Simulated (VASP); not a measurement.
# HgTe (Cmcm) in VASP: single point with PBEsol

Aim: the single point of HgTe with PBEsol.

All numbers are computed with VASP 6.6.1; they aren't measurements. Logs are shortened: lines on timing, memory, paths and dates and some standing lists are left out, and cuts for length are marked.

### 1 The cell of the first run

The typed cell holds 4 atoms: a = 4.455 Å, b = 4.455 Å, c = 6.309 Å, α = 90.00°, β = 90.00°, γ = 90.01°.

### 2 Single point, PBEsol (strain +0.050 along x and y, +0.050 along z)

File INCAR:

```
  PREC = Accurate
  ENCUT = 520
  EDIFF = 1E-6
  ISMEAR = 0
  SIGMA = 0.15
  LREAL = False
  LASPH = True
  NELM = 100
  ALGO = Normal
  ISIF = 2
  LWAVE = False
  LCHARG = True
  GGA = PS
  LELF = True
  LVHAR = True
  NBANDS = 26
```

File KPOINTS:

```
regular mesh
0
Gamma
  12 12 8
```

File POSCAR:

```
HgTe
1.0
    3.1495226473     -3.1501420463      0.0000000000
    3.1495226473      3.1501420463      0.0000000000
    0.0000000000      0.0000000000      6.3091036484
Hg Te
2 2
Direct
    0.2498182349      0.7501817651      0.7500000000
    0.7501817651      0.2498182349      0.2500000000
    0.7498667075      0.2501332925      0.7500000000
    0.2501332925      0.7498667075      0.2500000000
```

Potentials or basis: VASP PAW PBE potentials, release 64 (Hg, Te).

Command:

```console
cat potpaw_PBE.64/Hg/POTCAR potpaw_PBE.64/Te/POTCAR > POTCAR
mpirun -np 1 vasp_std > vasp.out
```

OUTCAR:

```text
PREC = Accurate
   ENCUT = 520
   EDIFF = 1E-6
   ISMEAR = 0
   LREAL = False
   LASPH = True
   NELM = 100
   ISIF = 2
   GGA = PS

 ion  position               nearest neighbor table
   1  0.250  0.750  0.750-   3 3.15   3 3.15   3 3.15   3 3.15   4 3.15   4 3.15
   2  0.750  0.250  0.250-   4 3.15   4 3.15   4 3.15   4 3.15   3 3.15   3 3.15
   3  0.750  0.250  0.750-   1 3.15   1 3.15   1 3.15   1 3.15   2 3.15   2 3.15
   4  0.250  0.750  0.250-   2 3.15   2 3.15   2 3.15   2 3.15   1 3.15   1 3.15

  LATTYP: Found a base centered orthorhombic cell.
 ALAT       =     6.2990452946
 B/A-ratio  =     1.0001966644
 C/A-ratio  =     1.0015968061

  Lattice vectors:

 A1 = (   3.1495226473,  -3.1501420463,   0.0000000000)
 A2 = (   3.1495226473,   3.1501420463,   0.0000000000)
 A3 = (   0.0000000000,   0.0000000000,   6.3091036484)

Analysis of symmetry for initial positions (statically):
=====================================================================
 Subroutine PRICEL returns:
 Original cell was already a primitive cell.

 Routine SETGRP: Setting up the symmetry group for a
 base centered orthorhombic supercell.

 Subroutine GETGRP returns: Found  8 space group operations
 (whereof  4 operations were pure point group operations)
 out of a pool of  8 trial point group operations.

The static configuration has the point symmetry C_2h.
 The point group associated with its full space group is D_2h.

Analysis of symmetry for dynamics (positions and initial velocities):
=====================================================================
 Subroutine PRICEL returns:
 Original cell was already a primitive cell.

 Routine SETGRP: Setting up the symmetry group for a
 base centered orthorhombic supercell.

 Subroutine GETGRP returns: Found  8 space group operations
 (whereof  4 operations were pure point group operations)
 out of a pool of  8 trial point group operations.

The dynamic configuration has the point symmetry C_2h.
 The point group associated with its full space group is D_2h.

 Subroutine INISYM returns: Found  8 space group operations
 (whereof  4 operations are pure point group operations),
 and found     1 'primitive' translations

----------------------------------------------------------------------------------------

                                     Primitive cell

  volume of cell :     125.1908

  direct lattice vectors                    reciprocal lattice vectors
     3.149522647 -3.150142046  0.000000000     0.158754216 -0.158723001  0.000000000
     3.149522647  3.150142046  0.000000000     0.158754216  0.158723001  0.000000000
     0.000000000  0.000000000  6.309103648     0.000000000  0.000000000  0.158501121

  length of vectors
     4.454535646  4.454535646  6.309103648     0.224490295  0.224490295  0.158501121

  position of ions in fractional coordinates (direct lattice)
     0.249818235  0.750181765  0.750000000
     0.750181765  0.249818235  0.250000000
     0.749866707  0.250133293  0.750000000
     0.250133293  0.749866707  0.250000000

  ion indices of the primitive-cell ions
   primitive index   ion index
                 1           1
                 2           2
                 3           3
                 4           4

----------------------------------------------------------------------------------------

 KPOINTS: regular mesh

Automatic generation of k-mesh.
 Grid dimensions read from file:
 generate k-points for:   12   12    8

 Generating k-lattice:

  Cartesian coordinates                     Fractional coordinates (reciprocal lattice)
     0.013229518 -0.013226917  0.000000000     0.083333333 -0.000000000  0.000000000
     0.013229518  0.013226917  0.000000000    -0.000000000  0.083333333  0.000000000
     0.000000000  0.000000000  0.019812640     0.000000000  0.000000000  0.125000000

  Length of vectors
     0.018707525  0.018707525  0.019812640

  Shift w.r.t. Gamma in fractional coordinates (k-lattice)
     0.000000000  0.000000000  0.000000000

 Subroutine IBZKPT returns following result:
 ===========================================

 Found    215 irreducible k-points:

 Following reciprocal coordinates:
            Coordinates               Weight
  0.000000  0.000000  0.000000      1.000000
  0.083333  0.000000  0.000000      4.000000
  0.166667  0.000000  0.000000      4.000000
  0.250000  0.000000  0.000000      4.000000
  0.333333  0.000000  0.000000      4.000000
  0.416667  0.000000  0.000000      4.000000
[... 16 lines left out ...]
  0.500000  0.166667  0.000000      4.000000
 -0.416667  0.166667  0.000000      4.000000
 [... further k-points ...]
   k-points           NKPTS =    215   k-points in BZ     NKDIM =    215   number of bands    NBANDS=     26
   number of dos      NEDOS =    301   number of ions     NIONS =      4
   total plane-waves  NPLWV =  62208
   dimension x,y,z NGX =    36 NGY =   36 NGZ =   48
   dimension x,y,z NGXF=    72 NGYF=   72 NGZF=   96
   ions per type =               2   2
   NGX,Y,Z   is equivalent  to a cutoff of  13.44, 13.44, 12.65 a.u.
   NGXF,Y,Z  is equivalent  to a cutoff of  26.87, 26.87, 25.30 a.u.
 SYSTEM =  unknown system
   PREC   = accura    normal or accurate (medium, high low for compatibility)
   ISTART =      0    job   : 0-new  1-cont  2-samecut
   ICHARG =      2    charge: 1-file 2-atom 10-const
   ISPIN  =      1    spin polarized calculation?
   LNONCOLLINEAR =      F non collinear calculations
   LSORBIT =      F    spin-orbit coupling
   LASPH  =      T    aspherical Exc in radial PAW
   ENCUT  =  520.0 eV  38.22 Ry    6.18 a.u.   8.28  8.28 11.73*2*pi/ulx,y,z
   NELM   =    100;   NELMIN=  2; NELMDL= -5     # of ELM steps
   EDIFF  = 0.1E-05   stopping-criterion for ELM
   LREAL  =      F    real-space projection
   EDIFFG = 0.1E-04   stopping-criterion for IOM
   NSW    =      0    number of steps for IOM
   IBRION =     -1    ionic relax: 0-MD 1-quasi-New 2-CG
   NFREE  =      0    steps in history (QN), initial steepest desc. (CG)
   ISIF   =      2    stress and relaxation
   ISYM   =      2    0-nonsym 1-usesym 2-fastsym
   POTIM  = 0.5000    time-step for ionic-motion
   TEBEG  =    0.0;   TEEND  =   0.0 temperature during run
   PSTRESS=    0.0 pullay stress
   NELECT =      36.0000    total number of electrons
   NUPDOWN=      -1.0000    fix difference up-down
   EMIN   =  10.00;   EMAX   =-10.00  energy-range for DOS
   EFERMI =   0.00;   METHOD = LEGACY
   ISMEAR =     0;   SIGMA  =   0.15  broadening in eV -4-tet -1-fermi 0-gaus
   EFERMI_NEDOS =   21; number of points for ismear=-14 and -15
   IALGO  =     38    algorithm
   IMIX   =      4    mixing-type and parameters
     AMIX     =   0.40;   BMIX     =  1.00
     AMIX_MAG =   1.60;   BMIX_MAG =  1.00
  volume/ion in A,a.u.               =      31.30       211.21
  Fermi-wavevector in a.u.,A,eV,Ry     =   1.080566  2.041975 15.886488  1.167624
  Thomas-Fermi vector in A             =   2.216561
   LORBIT       =      0    0 simple, 1 ext, 2 COOP (PROOUT), +10 PAW based schemes
   GGA     = PS    functional components
   LHFCALC =     F    Hartree Fock is set to
   AEXX    =    0.0000 exact exchange contribution
   IVDW    =     0    specifies the selected vdW correction
   LEPSILON=     F    determine dielectric tensor
   LRPA    =     F    only Hartree local field effects (RPA)
 non-spin polarized calculation
 Gauss-broadening in eV      SIGMA  =   0.15
  energy-cutoff  :      520.00
  volume of cell :      125.19
 maximum number of plane-waves:      3400
 NGX is ok and might be reduce to    36

 number of electron      35.9999993 magnetization

 Free energy of the ion-electron system (eV)
  ---------------------------------------------------
  ext. energy  EPLUGINS =         0.00000000
  ---------------------------------------------------
  free energy    TOTEN  =        -8.07872444 eV

  energy without entropy =       -8.04300152  energy(sigma->0) =       -8.06086298

 E-fermi :   3.1738     XC(G=0):  -9.5843

 val. band max:        3.1678306978   @ k =   0.0833   0.0000   0.0000
 cond. band min:       3.1756165838   @ k =   0.5000   0.3333   0.2500
 fundamental gap:      0.0077858860
 Fermi energy:         3.1738441177

 k-point     1 :       0.0000    0.0000    0.0000
  band No.  band energies     occupation
      1      -8.2366      2.00000
      2      -7.4002      2.00000
      3      -3.1875      2.00000
      4      -3.1381      2.00000
      5      -3.1368      2.00000
      6      -3.0847      2.00000
[... 18 lines left out ...]
     25      10.7285      0.00000
     26      10.7303      0.00000

 k-point     2 :       0.0833    0.0000    0.0000
  band No.  band energies     occupation
      1      -8.2033      2.00000
      2      -7.3854      2.00000
      3      -3.1829      2.00000
      4      -3.1551      2.00000
      5      -3.1420      2.00000
      6      -3.0858      2.00000
[... 18 lines left out ...]
     25      10.7625      0.00000
     26      10.9802      0.00000

 k-point     3 :       0.1667    0.0000    0.0000
  band No.  band energies     occupation
      1      -8.1063      2.00000
      2      -7.3470      2.00000
      3      -3.2003      2.00000
      4      -3.1738      2.00000
      5      -3.1643      2.00000
      6      -3.1444      2.00000
[... 18 lines left out ...]
     25      10.7355      0.00000
     26      10.8607      0.00000

 k-point     4 :       0.2500    0.0000    0.0000
  band No.  band energies     occupation
      1      -7.9558      2.00000
      2      -7.3027      2.00000
      3      -3.2595      2.00000
      4      -3.2203      2.00000
      5      -3.2083      2.00000
      6      -3.1761      2.00000
[... 18 lines left out ...]
     25       9.8837      0.00000
     26      10.8560      0.00000
[... 496 lines left out ...]
      1      -7.5462      2.00000
      2      -7.3204      2.00000
      3      -3.3043      2.00000
      4      -3.2987      2.00000
      5      -3.2105      2.00000
      6      -3.1442      2.00000
[... 18 lines left out ...]
     25       9.4189      0.00000
     26       9.9866      0.00000

 k-point    23 :       0.5000    0.1667    0.0000
  band No.  band energies     occupation
      1      -7.4107      2.00000
      2      -7.4100      2.00000
      3      -3.2664      2.00000
      4      -3.2658      2.00000
      5      -3.2221      2.00000
      6      -3.2216      2.00000
[... 18 lines left out ...]
     25       9.6841      0.00000
     26       9.6865      0.00000

 k-point    24 :      -0.4167    0.1667    0.0000
  band No.  band energies     occupation
      1      -7.5465      2.00000
      2      -7.3203      2.00000
      3      -3.3036      2.00000
      4      -3.2979      2.00000
      5      -3.2109      2.00000
      6      -3.1444      2.00000
[... 18 lines left out ...]
     25       9.4195      0.00000
     26       9.9893      0.00000

 [... further k-points ...]

------------------------ aborting loop because EDIFF is reached ----------------------------------------

  FORCE on cell =-STRESS in cart. coord.  units (eV):
  Direction    XX          YY          ZZ          XY          YZ          ZX
  --------------------------------------------------------------------------------------
  -------------------------------------------------------------------------------------
  Total       -4.4450767     -4.4459933     -4.4341036      0.0000000     -0.0000000      0.0000000
  in kB      -56.8875604    -56.8992905    -56.7471281      0.0000000     -0.0000000      0.0000000
  external PRESSURE =     -56.8446597 kB  Pullay stress =       0.0000000 kB

 VOLUME and BASIS-vectors are now :
 -----------------------------------------------------------------------------
  energy-cutoff  :      520.00
  volume of cell :      125.19
      direct lattice vectors                 reciprocal lattice vectors
     3.149522647 -3.150142046  0.000000000     0.158754216 -0.158723001  0.000000000
     3.149522647  3.150142046  0.000000000     0.158754216  0.158723001  0.000000000
     0.000000000  0.000000000  6.309103648     0.000000000  0.000000000  0.158501121

 POSITION                                       TOTAL-FORCE (eV/Angst)
 -----------------------------------------------------------------------------------
      3.14952      1.57622      4.73183         0.000000     -0.000232      0.000000
      3.14952     -1.57622      1.57728         0.000000      0.000232     -0.000000
      3.14952     -1.57423      4.73183         0.000000     -0.000871      0.000000
      3.14952      1.57423      1.57728         0.000000      0.000871      0.000000
 -----------------------------------------------------------------------------------
    total drift:                               -0.000000     -0.000000     -0.000000

  FREE ENERGIE OF THE ION-ELECTRON SYSTEM (eV)
  ---------------------------------------------------
  free  energy   TOTEN  =        -8.0787244427 eV

  energy  without entropy=       -8.0430015236  energy(sigma->0) =       -8.06086298
```

It took 3.5 min on 1 thread of Intel Xeon 6975P-C (Granite Rapids), shared host; peak memory 0.7 GiB.

Results:

- Free energy: -8.0787 eV
- Pressure: -5.7 GPa
- Band gap on the k mesh: zero (bands 18 and 19 overlap by 2.12 eV)

Levels at points of the mesh, in eV from the Fermi level:
```
           k point  band 14  band 15  band 16  band 17  band 18  band 19  band 20  band 21  band 22  band 23
(0.00, 0.00, 0.00)    -2.61    -1.89    -1.89    -1.34    -0.55    -0.55    -0.54     4.92     7.49     7.52
(0.50, 0.00, 0.00)    -4.38    -2.03    -2.03     0.06     0.06     2.00     2.00     4.02     4.02     4.71
(0.50, 0.50, 0.00)    -3.65    -2.62    -2.62    -1.90    -1.90    -1.89    -1.89     4.92     4.92     8.58
(0.00, 0.00, 0.50)    -3.24    -1.21    -1.21    -1.21    -1.21     0.84     0.84     5.17     5.17     5.63
(0.50, 0.00, 0.50)    -5.08     0.21     0.21     0.22     0.22     2.67     2.67     3.19     3.19     4.06
(0.50, 0.50, 0.50)    -3.90    -2.81    -2.81    -2.81    -2.81     1.53     1.53     4.61     4.61     6.62
```

Caveat: the cell differs from its parent crystal (strain +0.050 along x and y, +0.050 along z); the cell stands under tension; the PAW data sets were made with another functional, which shifts forces and pressure a little; spin-orbit coupling is left out, which moves the levels of the heavy elements.
